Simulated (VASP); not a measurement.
CaHF2, 4 atoms in the cell. The structure is trigonal, space group R-3m (No. 166). The conventional cell has a = 4.048 Å, b = 4.048 Å, c = 11.810 Å, α = 90.00°, β = 90.00°, γ = 120.00°. Ca (site symmetry -3m) has 6 F at 2.47 Å and 6 H at 3.06 Å within 3.3 Å. H (site symmetry -3m) has 2 F at 1.16 Å within 1.6 Å. Within 1.6 Å of F (site symmetry 3m) lie 1 H at 1.16 Å. 

| Property | Result |
| --- | --- |
| Program | VASP 6.6.1 |
| Task | single point |
| Functional | r2SCAN |
| Potentials or basis | VASP PAW PBE potentials, release 64 (Ca_sv, H, F) |
| Cutoff | 520 eV |
| k mesh | 6 × 6 × 6 |
| Occupations | fermi-dirac, width 0.0181 eV |
| Spin | no spin polarisation |
| Dipole correction | no |
| Further INCAR settings | ALGO = Normal; EDIFF = 1e-07; NBANDS = 20 |

Potentials or basis: VASP PAW PBE potentials, release 64 (Ca_sv, H, F).

Command:

```console
$ cat potpaw_PBE.64/Ca_sv/POTCAR potpaw_PBE.64/H/POTCAR potpaw_PBE.64/F/POTCAR > POTCAR
$ cp INCAR.step1 INCAR
$ mpirun -np 1 vasp_std > vasp.out
$ cp INCAR.step2 INCAR
$ mpirun -np 1 vasp_std > vasp.out
```

Hardware: 1 thread of Intel(R) Xeon(R) Platinum 8259CL CPU @ 2.50GHz (Skylake/Cascade Lake) (shared host).

Estimate the wall time of this run.

It took 2.6 min on 1 thread of Intel(R) Xeon(R) Platinum 8259CL CPU @ 2.50GHz (Skylake/Cascade Lake), on a shared host, peak memory 0.2 GiB. Counts: k points 32.
